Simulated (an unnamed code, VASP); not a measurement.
# One calculation of MgZn2TeSe2, two programs

```
Mg Zn Te Se
1.0
     4.56090    0.00000    0.00000
     0.00000    4.56090    0.00000
     0.00000    0.00000    6.04628
Mg Zn Te Se
1 2 1 2
Direct
  0.00000 0.00000 0.50000
  0.00000 0.50000 0.00000
  0.50000 0.00000 0.00000
  0.00000 0.00000 0.00000
  0.50000 0.50000 0.27101
  0.50000 0.50000 0.72899
```

Change from the starting cell: species swapped into the YCr2Si2C type (P4/mmm, No. 123).

Alike in both runs: task single point; functional PBE; k mesh 4 × 4 × 4; occupations gaussian, width 0.1 eV; no spin polarisation.

```csv
,VASP,unnamed code
version,VASP 6.6.1,unnamed code
potentials or method,"VASP PAW PBE potentials, release 64 (Mg, Zn, Te, Se)","scalar-relativistic, plane waves, PAW"
plane-wave cutoff (eV),520,420
valence electrons in the cell,44,82
```

The unnamed code gave:

```
gap on the k mesh at the Fermi level (eV)                     : none
pressure (GPa)                                                : 19.2
traceless stress, the component that is largest in VASP (GPa) : -14.55
rms of the force components (eV/Å)                            : 0.134
```

Q: Estimate VASP's values.

A: gap on the k mesh at the Fermi level (eV): none; pressure (GPa): 19.4; traceless stress, the component that is largest in VASP (GPa): -14.74; rms of the force components (eV/Å): 0.141.

Atom by atom the forces differ by 0.007 eV/Å (rms over components). A gap of «none» marks a metal or a gap that the smearing closes. The functional is the same, so the differences come from potentials, cutoffs and numerics. VASP's potentials hold 44 valence electrons a cell and the unnamed code's 82, so a difference there can come from the potentials and not from the codes.

Spin-orbit coupling is off throughout.

Cost of the runs:

- unnamed code: 9.2 s of wall time on 1 thread of an Intel Xeon Platinum 8375C (Ice Lake), started by `dft run input.yaml --threads 1 --pin off --max-ram 2560MiB --backend cpu --events-out ev --progress --plain --runs-dir out`.

Each run was timed once on a host shared with other jobs, which can slow it. A time includes anything else that the run computed. The unnamed code was a development build. These times show the scale of the cost.
